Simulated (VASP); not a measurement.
ZnSiP2, 8 atoms in the cell. The structure is tetragonal, space group I-42d (No. 122). The conventional cell has a = 5.373 Å, b = 5.373 Å, c = 10.460 Å, α = 90.00°, β = 90.00°, γ = 90.00°. Zn (site symmetry -4) has 4 P at 2.36 Å within 3.1 Å. Within 3.0 Å of P (site symmetry 2) lie 2 Si at 2.25 Å and 2 Zn at 2.36 Å. Within 3.0 Å of Si (site symmetry -4) lie 4 P at 2.25 Å. 

| Property | Result |
| --- | --- |
| Program | VASP 6.6.1 |
| Task | single point |
| Functional | LDA |
| Potentials or basis | VASP PAW LDA potentials, release 64 (Zn, P, Si) |
| Cutoff | 500 eV |
| k mesh | 7 × 7 × 7 |
| Occupations | fermi-dirac, width 0.05 eV |
| Spin | no spin polarisation |
| Dipole correction | no |
| Further INCAR settings | ALGO = Normal; EDIFF = 1e-06; NBANDS = 36 |

Potentials or basis: VASP PAW LDA potentials, release 64 (Zn, P, Si).

Run with:

```bash
$ cat potpaw_LDA.64/Zn/POTCAR potpaw_LDA.64/P/POTCAR potpaw_LDA.64/Si/POTCAR > POTCAR
$ mpirun -np 1 vasp_std > vasp.out
```

Hardware: 1 thread of Intel(R) Xeon(R) 6975P-C (Granite Rapids), with other jobs on the host.

**Question.** Estimate the wall time of this run.

**Answer.** It took 110 s on 1 thread of Intel(R) Xeon(R) 6975P-C (Granite Rapids) (shared host), peak memory 0.36 GiB. Counts: scf iterations 14, k points 40.
